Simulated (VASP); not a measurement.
BP:

```xyz
2
Lattice="0.0000 2.2683 2.2683 2.2683 0.0000 2.2683 2.2683 2.2683 0.0000" Properties=species:S:1:pos:R:3 pbc="T T T"
B     0.0000    0.0000    0.0000
P     1.1342    1.1342    1.1342
```

Base run:

```yaml
Program: VASP 6.6.1
Functional: PBE
Potentials_or_basis: VASP PAW PBE potentials, release 64 (B, P)
Cutoff: 500 eV
k_mesh: 6 × 6 × 6
Occupations: gaussian, width 0.01 eV
Spin: no spin polarisation
```

Its results: band gap on the k mesh 1.33 eV (least direct gap 3.40 eV); pressure 1.2 GPa.

The run is repeated on the same cell with these changes: functional from PBE to HSE06; cutoff from 500 eV to 420 eV. What comes out?

Band gap on the k mesh 2.06 eV (least direct gap 4.34 eV); pressure -1.8 GPa.

Caveats: the PAW data sets were made with another functional, which shifts forces and pressure a little (at least some runs).

A k mesh can miss the band edges.

Wall-clock times with 2 atoms in the input: PBE single point, 4 s; HSE06 single point, 8.4 min. They ran on one MPI rank of Intel Xeon 8481C. Launch command: `mpirun -np 1 vasp_std > vasp.out`. This isn't a like-for-like benchmark. The hosts were shared with other jobs.
